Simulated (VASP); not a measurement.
Here is a VASP 6.6.1 calculation.

The input INCAR:

```
SYSTEM = MnO2
PREC = Accurate
ENCUT = 700
EDIFF = 1E-6
ISMEAR = 0
SIGMA = 0.05
LREAL = .False.
LASPH = .True.
NELM = 200
ALGO = Normal
ISIF = 2
LWAVE = .False.
LCHARG = .False.
ISPIN = 2
MAGMOM = 3.11 -0.14 -0.14
LORBIT = 11
LMAXMIX = 4
LDAU = .True.
LDAUTYPE = 2
LDAUL = 2 -1
LDAUU = 3.9 0
LDAUJ = 0 0
LDAUPRINT = 1
GGA = PE
NBANDS = 24
GGA_COMPAT = .False.
```

Contents of KPOINTS:

```
Automatic mesh
0
Gamma
  10 10 6
  0 0 0
```

POSCAR

```
MnO2
1.0
    2.8963251340      0.0000000000      0.0000000000
   -1.4481625670      2.5082911437      0.0000000000
    0.0000000000      0.0000000000      4.3012361603
Mn O
1 2
Direct
    0.0000000000      0.0000000000      0.0000000000
    0.3333333333      0.6666666667      0.2213764285
    0.6666666667      0.3333333333      0.7786235715
```

Potentials or basis: VASP PAW PBE potentials, release 64 (Mn_sv, O).

Run with:

```sh
$ cat potpaw_PBE.64/Mn_sv/POTCAR potpaw_PBE.64/O/POTCAR > POTCAR
$ mpirun -np 1 vasp_std > vasp.out
```

Question: Estimate the pressure.

Answer: 3.3 GPa.

Question: What does it give for the largest force?

Answer: 0.091 eV/Å.

Question: Estimate the band gap on the k mesh.

Answer: 1.57 eV (least direct gap 1.81 eV).

Question: Predict the net moment.

Answer: 3.00 μB per cell.

Stress tensor (GPa, compression positive):
```
2.65 0.00 0.00
0.00 2.65 0.00
0.00 0.00 4.64
```

Caveat: the cell stands under pressure; a cell with one magnetic atom can't hold antiferromagnetic order, which such compounds often take. A k mesh can miss the band edges.

Cost: the PBE+U single point behind this (3 atoms in its input) took 1.9 min of wall time on one MPI rank of Intel Xeon Platinum 8488C (Sapphire Rapids). The host was shared, so the time is rough.
